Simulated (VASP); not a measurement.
A run of VASP 6.6.1 is set up as follows.

The input INCAR:

```
  PREC = Accurate
  ENCUT = 520
  EDIFF = 1E-6
  ISMEAR = 0
  SIGMA = 0.15
  LREAL = F
  LASPH = T
  NELM = 60
  ALGO = Fast
  ISIF = 2
  LWAVE = F
  LCHARG = F
  GGA = PE
  NBANDS = 14
```

File KPOINTS:

```
regular mesh
0
Gamma
  20 20 18
```

File POSCAR:

```
AlNi
1.0
    2.0466156511     -2.0619187610      0.0000000000
    2.0466156511      2.0619187610      0.0000000000
    0.0000000000      0.0000000000      2.7811716172
Al Ni
1 1
Direct
    0.0000000000      0.0000000000      0.0000000000
    0.5000000000      0.5000000000      0.5000000000
```

Potentials or basis: VASP PAW PBE potentials, release 64 (Al, Ni).

Run with:

```sh
$ cat potpaw_PBE.64/Al/POTCAR potpaw_PBE.64/Ni/POTCAR > POTCAR
$ mpirun -np 1 vasp_std > vasp.out
```

Question: What does it give for the pressure?

Answer: 5.3 GPa.

Question: Estimate the band gap on the k mesh.

Answer: Zero (an odd number of electrons rules out a gap without spin polarisation).

Stress tensor (GPa, compression positive):
```
4.93 0.00 0.00
0.00 2.94 0.00
0.00 0.00 8.07
```

Caveat: the stress differs along the axes, from 3 to 8 GPa. Spin polarisation is off, so any magnetic state and its effect on volume and gap are missing.

Run time: a run of the PBE single point behind this (2 atoms in its input) took 1.8 min (wall time) on one MPI rank of Intel Xeon 6975P-C (Granite Rapids). The host was shared with other jobs, which can slow a run.
